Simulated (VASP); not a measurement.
Here is a VASP 6.6.1 calculation.

The input POSCAR:

```
BeGeSb2
1.0
    4.1745184527      0.0000000000      0.0000000000
    0.0000000000      4.1745184527      0.0000000000
    0.0000000000      0.0000000000      5.8346868276
Be Sb Ge
1 2 1
Direct
    0.0000000000      0.0000000000      0.0000000000
    0.0000000000      0.5000000000      0.2194401828
    0.5000000000      0.0000000000      0.7805598172
    0.5000000000      0.5000000000      0.5000000000
```

The input INCAR.step1:

```
SYSTEM = BeGeSb2
ALGO = Normal ; EDIFF = 1E-4
ENCUT = 520 ; GGA = PE
ISMEAR = 1 ; LASPH = .True.
LCHARG = .False. ; LREAL = .False.
LWAVE = .True. ; NBANDS = 21
NELM = 60 ; PREC = Accurate
SIGMA = 0.001
```

Contents of INCAR.step2:

```
SYSTEM = BeGeSb2
ALGO = Normal ; EDIFF = 1E-6
ENCUT = 520 ; ISIF = 2
ISMEAR = 1 ; ISTART = 1
LASPH = .True. ; LCHARG = .False.
LMIXTAU = .True. ; LREAL = .False.
LWAVE = .False. ; METAGGA = R2SCAN
NBANDS = 21 ; NELM = 60
PREC = Accurate ; SIGMA = 0.001
```

KPOINTS

```
k-points
0
Gamma
  4 4 4
  0 0 0
```

Potentials or basis: VASP PAW PBE potentials, release 64 (Be, Sb, Ge_d).

Command:

```console
$ cat potpaw_PBE.64/Be/POTCAR potpaw_PBE.64/Sb/POTCAR potpaw_PBE.64/Ge_d/POTCAR > POTCAR
$ cp INCAR.step1 INCAR
$ mpirun -np 1 vasp_std > vasp.out
$ cp INCAR.step2 INCAR
$ mpirun -np 1 vasp_std > vasp.out
```

**Question.** Estimate the pressure.

**Answer.** 0.3 GPa.

**Question.** Predict the band gap on the k mesh.

**Answer.** Zero (bands 13 and 14 overlap by 0.39 eV).

Forces on the atoms (eV/Å):
```
Be   0.000  0.000  0.000
Sb   0.000  0.000 -0.052
Sb   0.000  0.000  0.052
Ge   0.000  0.000  0.000
```

Caveat: the k points lie up to 0.38 Å⁻¹ apart; semilocal functionals underestimate gaps, and a narrow one can read as zero; the PAW data sets were made with another functional, which shifts forces and pressure a little; spin-orbit coupling is left out, which moves the levels of the heavy elements.

The r2SCAN single point behind this (4 atoms in its input) took 1.7 min of wall time on one MPI rank of Intel Xeon 8259CL. The host was shared, so the time is rough.
